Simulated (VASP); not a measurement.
# CaC2 in VASP: notebook, part 3 of 3

VASP 6.6.1. Earlier steps stand in the parts before.

## 4. Single point, PBE

Input file INCAR:

```
SYSTEM = CaC2
  PREC = Accurate
  ENCUT = 520
  EDIFF = 1E-6
  ISMEAR = -1
  SIGMA = 0.05
  LREAL = .False.
  LASPH = .True.
  NELM = 80
  ALGO = Normal
  ISIF = 2
  LWAVE = .False.
  LCHARG = .False.
  GGA = PE
  NBANDS = 48
```

Input file KPOINTS:

```
Automatic mesh
0
Gamma
  3 3 3
  0 0 0
```

Input file POSCAR:

```
CaC2
1.0
    5.9863530000     -0.4163840000     -0.7266530000
    0.5679080000      5.6802570000      0.8454950000
    0.3748000000     -0.0757580000      6.0307380000
Ca C
4 8
Direct
    0.3506122672      0.8938630391      0.9345870647
    0.2656511708      0.2086999308      0.3523237906
    0.9104120127      0.5193299776      0.8719441503
    0.7382949910      0.4347800013      0.4017783483
    0.9611375544      0.1073729640      0.1730078778
    0.6931384622      0.1397125654      0.0899642577
   -0.0550294675      0.1048871174      0.7138542810
    0.4770375219      0.3793332192      0.0188677416
    0.3614468754      0.4523287877      0.7313427856
    0.9379060660      0.8353532344      0.3056307990
    0.7157397516      0.8426675128      0.1766210485
    0.6918808427      0.0769038464      0.7505675876
```

Potentials or basis: VASP PAW PBE potentials, release 64 (Ca_sv, C).

The run is started by

```bash
$ cat potpaw_PBE.64/Ca_sv/POTCAR potpaw_PBE.64/C/POTCAR > POTCAR
$ mpirun -np 1 vasp_std > vasp.out
```

OUTCAR:

```text
SYSTEM = CaC2
   PREC = Accurate
   ENCUT = 520
   EDIFF = 1E-6
   ISMEAR = -1
   LREAL = .False.
   LASPH = .True.
   NELM = 80
   ISIF = 2
   GGA = PE

 ion  position               nearest neighbor table
   1  0.351  0.894  0.935-  11 2.57  12 2.57
   2  0.266  0.209  0.352-   5 2.21   8 2.54   4 3.17
   3  0.910  0.519  0.872-   4 3.07
   4  0.738  0.435  0.402-  11 2.55   3 3.07   2 3.17
   5  0.961  0.107  0.173-   6 1.67  10 1.67   2 2.21
   6  0.693  0.140  0.090-   5 1.67  11 1.72   8 1.88
   7  0.945  0.105  0.714-  12 1.57
   8  0.477  0.379  0.019-   9 1.83   6 1.88   2 2.54
   9  0.361  0.452  0.731-   8 1.83
  10  0.938  0.835  0.306-  11 1.51   5 1.67
  11  0.716  0.843  0.177-  10 1.51   6 1.72   4 2.55   1 2.57
  12  0.692  0.077  0.751-   7 1.57   1 2.57

  LATTYP: Found a triclinic cell.
 ALAT       =     8.2969746851
 B/A-ratio  =     0.7283194771
 C/A-ratio  =     1.6221123214
 COS(alpha) =     0.0082066896
 COS(beta)  =     0.6641530698
 COS(gamma) =     0.6862944407

  Lattice vectors:

 A1 = (  -6.3611530000,   0.4921420000,  -5.3040850000)
 A2 = (  -0.3748000000,   0.0757580000,  -6.0307380000)
 A3 = ( -12.5406140000,  -4.8474890000,   0.6078110000)

Analysis of symmetry for initial positions (statically):
=====================================================================
 Subroutine PRICEL returns:
 Original cell was already a primitive cell.

 Routine SETGRP: Setting up the symmetry group for a
 triclinic supercell.

 Subroutine GETGRP returns: Found  1 space group operations
 (whereof  1 operations were pure point group operations)
 out of a pool of  2 trial point group operations.

The static configuration has the point symmetry C_1 .

Analysis of symmetry for dynamics (positions and initial velocities):
=====================================================================
 Subroutine PRICEL returns:
[... 141 lines left out ...]
  Thomas-Fermi vector in A             =   2.285545
   LORBIT       =      0    0 simple, 1 ext, 2 COOP (PROOUT), +10 PAW based schemes
   GGA     = PE    functional components
[... 5 lines left out ...]
 non-spin polarized calculation
  energy-cutoff  :      520.00
  volume of cell :      208.33
 maximum number of plane-waves:      5625
 NGX is ok and might be reduce to    48
   NGX = 23   NGY = 21   NGZ = 23

 number of electron      72.0000001 magnetization

 Free energy of the ion-electron system (eV)
  ---------------------------------------------------
  ext. energy  EPLUGINS =         0.00000000
  ---------------------------------------------------
  free energy    TOTEN  =       -66.67927476 eV

  energy without entropy =      -66.65648181  energy(sigma->0) =      -66.66787828

 E-fermi :   2.9260     XC(G=0):  -9.1184

 val. band max:        2.8300794189   @ k =  -0.0000   0.3333   0.3333
 cond. band min:       3.0391578670   @ k =   0.3333   0.3333   0.3333
 fundamental gap:      0.2090784481
 Fermi energy:         2.9259712776

 k-point     1 :       0.0000    0.0000    0.0000
  band No.  band energies     occupation
      1     -38.7610      2.00000
      2     -38.1376      2.00000
      3     -38.0915      2.00000
      4     -37.8481      2.00000
      5     -19.9755      2.00000
      6     -19.7509      2.00000
[... 703 lines left out ...]
     47       6.2501      0.00000
     48       6.4157      0.00000

------------------------ aborting loop because EDIFF is reached ----------------------------------------

  FORCE on cell =-STRESS in cart. coord.  units (eV):
  Direction    XX          YY          ZZ          XY          YZ          ZX
  --------------------------------------------------------------------------------------
  -------------------------------------------------------------------------------------
  Total      -22.8400886    -22.8572152    -13.4428519      8.2171684      5.4872521      1.6883040
  in kB     -175.6574391   -175.7891554   -103.3856293     63.1961978     42.2010908     12.9843258
  external PRESSURE =    -151.6107413 kB  Pullay stress =       0.0000000 kB

 VOLUME and BASIS-vectors are now :
 -----------------------------------------------------------------------------
  energy-cutoff  :      520.00
  volume of cell :      208.33
      direct lattice vectors                 reciprocal lattice vectors
     5.986353000 -0.416384000 -0.726653000     0.164743361 -0.014919044 -0.010425929
     0.567908000  5.680257000  0.845495000     0.012318013  0.174604296  0.001427832
     0.374800000 -0.075758000  6.030738000     0.018123228 -0.026276722  0.164360770

 POSITION                                       TOTAL-FORCE (eV/Angst)
 -----------------------------------------------------------------------------------
      2.95680      4.86058      6.13723         0.758637      0.168261     -0.236895
      1.84086      1.04816      2.10819         0.817217     -0.161550      1.739305
      6.07178      2.50479      5.03600         0.087991     -0.447674      0.605073
      4.81720      2.13181      2.25414        -0.512034      0.384964     -0.797409
      5.87953      0.19660      0.43573        -2.755236     -0.644488      0.918725
      4.26243      0.49818      0.15701         0.374744     -1.497080     -2.519760
      5.98405      0.14823      3.70708        -6.089329      0.051688      1.227045
      3.07821      1.95465      0.08787        -0.577038     -0.545824     -3.224170
      2.69474      2.36344      4.53033         2.332073     -0.924222      4.221934
      6.20359      4.33134      1.86793        -1.981953      2.571904     -2.800843
      4.82943      4.47517      1.25753         1.156242      0.892719      1.610546
      4.46683      0.09188      4.08874         6.388686      0.151301     -0.743550
 -----------------------------------------------------------------------------------
    total drift:                               -0.000403      0.000297     -0.000347

  FREE ENERGIE OF THE ION-ELECTRON SYSTEM (eV)
  ---------------------------------------------------
  free  energy   TOTEN  =       -66.6792747608 eV

  energy  without entropy=      -66.6564818074  energy(sigma->0) =      -66.66787828
```

OSZICAR:

```text
N       E                     dE             d eps       ncg     rms          rms(c)
DAV:   1     0.625281477150E+03    0.62528E+03   -0.34623E+04  1344   0.141E+03
DAV:   2    -0.122116309283E+02   -0.63749E+03   -0.61843E+03  1552   0.397E+02
DAV:   3    -0.679497682911E+02   -0.55738E+02   -0.54938E+02  2040   0.971E+01
DAV:   4    -0.711626384525E+02   -0.32129E+01   -0.31971E+01  2144   0.220E+01
DAV:   5    -0.713385560014E+02   -0.17592E+00   -0.17582E+00  2072   0.459E+00    0.130E+01
DAV:   6    -0.671891162460E+02    0.41494E+01   -0.20713E+01  1672   0.126E+01    0.682E+00
DAV:   7    -0.668933560782E+02    0.29576E+00   -0.76701E+00  2040   0.704E+00    0.403E+00
DAV:   8    -0.666795223230E+02    0.21383E+00   -0.14758E+00  1768   0.377E+00    0.202E+00
DAV:   9    -0.666750489540E+02    0.44734E-02   -0.35632E-01  1888   0.201E+00    0.920E-01
DAV:  10    -0.666757281901E+02   -0.67924E-03   -0.75004E-02  2112   0.955E-01    0.346E-01
DAV:  11    -0.666773070658E+02   -0.15789E-02   -0.13354E-02  1864   0.407E-01    0.189E-01
DAV:  12    -0.666786211430E+02   -0.13141E-02   -0.34803E-03  1784   0.223E-01    0.103E-01
DAV:  13    -0.666791128012E+02   -0.49166E-03   -0.90214E-04  1728   0.106E-01    0.484E-02
DAV:  14    -0.666792489238E+02   -0.13612E-03   -0.23089E-04  1720   0.600E-02    0.182E-02
DAV:  15    -0.666792712368E+02   -0.22313E-04   -0.72554E-05  1728   0.291E-02    0.526E-03
DAV:  16    -0.666792738193E+02   -0.25825E-05   -0.68388E-06  1560   0.993E-03    0.298E-03
DAV:  17    -0.666792747608E+02   -0.94152E-06   -0.14057E-06  1120   0.482E-03
   1 F= -.66679275E+02 E0= -.66667878E+02  d E =-.227930E-01
```

stdout:

```text
POSCAR found type information on POSCAR CaC
 POSCAR found :  2 types and      12 ions
 scaLAPACK will be used
 LDA part: xc-table for (Slater+PW92), standard interpolation
 POSCAR, INCAR and KPOINTS ok, starting setup
 FFT: planning ... GRIDC
 FFT: planning ... GRID_SOFT
 FFT: planning ... GRID
 WAVECAR not read
 entering main loop
```

It took 2.9 min on 1 thread of Intel Xeon Platinum 8488C (Sapphire Rapids), shared host; peak memory 0.37 GiB.

What came out:

```
Free energy            : -66.6793 eV
Pressure               : -15.2 GPa
Largest force          : 6.434 eV/Å
Band gap on the k mesh : 0.21 eV (least direct gap 0.22 eV)
```

Forces on the atoms (eV/Å):
```
Ca   0.759  0.168 -0.237
Ca   0.817 -0.162  1.739
Ca   0.088 -0.448  0.605
Ca  -0.512  0.385 -0.797
C   -2.755 -0.644  0.919
C    0.375 -1.497 -2.520
C   -6.089  0.052  1.227
C   -0.577 -0.546 -3.224
C    2.332 -0.924  4.222
C   -1.982  2.572 -2.801
C    1.156  0.893  1.611
C    6.389  0.151 -0.744
```

Levels at points of the mesh, in eV from the valence-band top:
```tsv
k point	band 34	band 35	band 36	band 37	band 38	band 39
(0.00, 0.00, 0.00)	-0.72	-0.23	-0.13	0.31	0.80	1.14
```

## 5. The runs side by side

| cell | gap on the mesh (eV) | pressure (GPa) | largest force (eV/Å) |
| --- | --- | --- | --- |
| as given, atomic positions A | - | -15.4 | 5.36 |
| as given, atomic positions B | none | 9.9 | 32.43 |
| as given, atomic positions C | 0.21 | -15.2 | 6.43 |

Alike in all rows: task single point; level PBE; potentials or basis VASP PAW PBE potentials, release 64 (Ca_sv, C); no spin polarisation; k mesh 3 × 3 × 3; cutoff (eV) 520; smearing fermi-dirac 0.05 eV.

Caveats: some runs use coarse meshes; atoms lie so close that the PAW spheres overlap strongly, which falsifies energies and pressures (at least some runs).

Absolute energies hang on the potentials; compare differences alone.
